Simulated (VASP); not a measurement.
Set up this calculation in VASP 6.6.1, as the native input.

```yaml
Task: single point
Functional: PBE
Potentials_or_basis: VASP PAW PBE potentials, release 64 (Fe)
Cutoff: 600 eV
k_mesh: 7 × 14 × 14
Occupations: fermi-dirac, width 0.05 eV
Spin: collinear spin, ferromagnetic start
Starting_moments: "[4.0, 4.0] μB"
Dipole_correction: no
Further_INCAR_settings: ALGO = Normal; EDIFF = 1e-06; NBANDS = 19
```

The structure of Fe lies in POSCAR:

```
Fe
1.0
   -2.8820000000      2.8820000000      2.8820000000
    1.4410000000     -1.4410000000      1.4410000000
    1.4410000000      1.4410000000     -1.4410000000
Fe
2
Direct
    0.0000000000      0.0000000000      0.0000000000
    0.5000000000      0.0000000000      0.0000000000
```

The input as run:

INCAR

```
PREC = Accurate
ENCUT = 600
EDIFF = 1E-6
ISMEAR = -1
SIGMA = 0.05
LREAL = F
LASPH = T
NELM = 200
ALGO = Normal
ISIF = 2
LWAVE = F
LCHARG = F
ISPIN = 2
MAGMOM = 4 4
LORBIT = 11
LMAXMIX = 4
GGA = PE
NBANDS = 19
GGA_COMPAT = F
```

KPOINTS

```
regular mesh
0
Gamma
  7 14 14
```

Potentials or basis: VASP PAW PBE potentials, release 64 (Fe).

The run is started by

```console
$ cat potpaw_PBE.64/Fe/POTCAR > POTCAR
$ mpirun -np 1 vasp_std > vasp.out
```

It gave:

```yaml
Pressure: -9.1 GPa
Net_moment: 4.54 μB per cell
Site_moments: Fe +2.27 μB
Valence_electrons_inside_the_program's_atomic_spheres: Fe 7.17
```

Caveat: the cell stands under tension.

Wall time 5.5 min on 1 thread of Oxide Virtual Turin-like Processor (shared host), peak memory 0.26 GiB.
